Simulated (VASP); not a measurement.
Input of a VASP 6.6.1 run:

File INCAR:

```
SYSTEM = In11Ga5As16
PREC = Accurate
ENCUT = 520
EDIFF = 1E-6
ISMEAR = -1
SIGMA = 0.05
LREAL = Auto
LASPH = .True.
NELM = 100
ALGO = Normal
ISIF = 2
LWAVE = .False.
LCHARG = .True.
GGA = PS
LELF = .True.
LVHAR = .True.
NBANDS = 326
NCORE = 4
```

File KPOINTS:

```
Automatic mesh
0
Gamma
  1 1 1
  0.5 0.5 0.5
```

The input POSCAR:

```
In11Ga5As16
1.0
   11.9209667429      0.0000000000      0.0000000000
    0.0000000000     11.9209667429      0.0000000000
    0.0000000000      0.0000000000     11.9209667429
Ga In As
10 22 32
Direct
    0.9997400000      0.0036660000      0.9985200000
    0.0006820000      0.4987740000      0.9978430000
    0.2468230000      0.7503240000      0.5075400000
    0.2419180000      0.9982200000      0.7511880000
    0.2430540000      0.5027200000      0.7504510000
    0.7557450000      0.0028670000      0.2470280000
    0.7550830000      0.4979500000      0.2482220000
    0.9954920000      0.2495700000      0.2450060000
    0.0046210000      0.2501310000      0.7553190000
    0.0063430000      0.7502410000      0.7532180000
    0.0016710000      0.9994760000      0.5027890000
    0.0021620000      0.4985300000      0.5025890000
    0.4994360000      0.9989550000      0.0002170000
    0.4981370000      0.9976300000      0.5004020000
    0.5005470000      0.4994620000      0.0008970000
    0.4973930000      0.5025920000      0.5003750000
    0.2420000000      0.2497910000      0.9961160000
    0.2450400000      0.2496280000      0.5046890000
    0.2436110000      0.7496890000      0.9939770000
    0.7579800000      0.2501780000      0.0042170000
    0.7542920000      0.2493490000      0.4962330000
    0.7564880000      0.7498230000      0.0024980000
    0.7523380000      0.7496220000      0.4980020000
    0.2453010000      0.9992970000      0.2508290000
    0.2454400000      0.4992910000      0.2510280000
    0.7565830000      0.9992650000      0.7525540000
    0.7572970000      0.4993730000      0.7527290000
    0.9977380000      0.7495200000      0.2479010000
    0.5052770000      0.2499130000      0.2508120000
    0.4942230000      0.2495480000      0.7498760000
    0.5029950000      0.7499220000      0.2534800000
    0.4923890000      0.7497040000      0.7480330000
    0.1114700000      0.1249940000      0.1244160000
    0.1230950000      0.1255910000      0.6393110000
    0.1176080000      0.6188090000      0.1169820000
    0.1292410000      0.6310960000      0.6316910000
    0.6330270000      0.1187820000      0.1292970000
    0.6262400000      0.1245740000      0.6250340000
    0.6335990000      0.6182400000      0.1316150000
    0.6264370000      0.6255320000      0.6265760000
    0.3736030000      0.3720060000      0.1249540000
    0.3646410000      0.3836640000      0.6312300000
    0.3724400000      0.8715200000      0.1243010000
    0.3591820000      0.8773110000      0.6260120000
    0.8829520000      0.3827120000      0.1289580000
    0.8842420000      0.3646980000      0.6324310000
    0.8779770000      0.8892520000      0.1235450000
    0.8832330000      0.8649920000      0.6317450000
    0.3737060000      0.1270130000      0.3761870000
    0.3650910000      0.1161520000      0.8695560000
    0.3652550000      0.6333260000      0.3831360000
    0.3668110000      0.6170250000      0.8698970000
    0.8779490000      0.1237990000      0.3628370000
    0.8890380000      0.1274890000      0.8762320000
    0.8704670000      0.6171630000      0.3697780000
    0.8907870000      0.6263270000      0.8764420000
    0.1163030000      0.3647350000      0.3689040000
    0.1177120000      0.3827310000      0.8689650000
    0.1292870000      0.8655960000      0.3829730000
    0.1166570000      0.8827220000      0.8715390000
    0.6325340000      0.3836020000      0.3700900000
    0.6269630000      0.3719360000      0.8763690000
    0.6354120000      0.8840000000      0.3689540000
    0.6249420000      0.8716470000      0.8746740000
```

Potentials or basis: VASP PAW PBE potentials, release 64 (Ga_d, In_d, As).

Launch:

```sh
$ cat potpaw_PBE.64/Ga_d/POTCAR potpaw_PBE.64/In_d/POTCAR potpaw_PBE.64/As/POTCAR > POTCAR
$ mpirun -np 4 vasp_std > vasp.out
```

(1) What does it give for the band gap on the k mesh?

(2) What does it give for the largest force?

(3) Predict the pressure.

Answers

(1) 1.38 eV.

(2) 0.039 eV/Å.

(3) 0.1 GPa.

Caveat: the PAW data sets were made with another functional, which shifts forces and pressure a little; spin-orbit coupling is left out, which moves the levels of the heavy elements; a shifted mesh leaves out Γ, where band edges can lie.

Timing: the PBEsol single point behind this (64 atoms in its input) needed 9.1 min of wall time on 4 MPI ranks of virtual AMD Turin. The host was shared, so the time is rough.
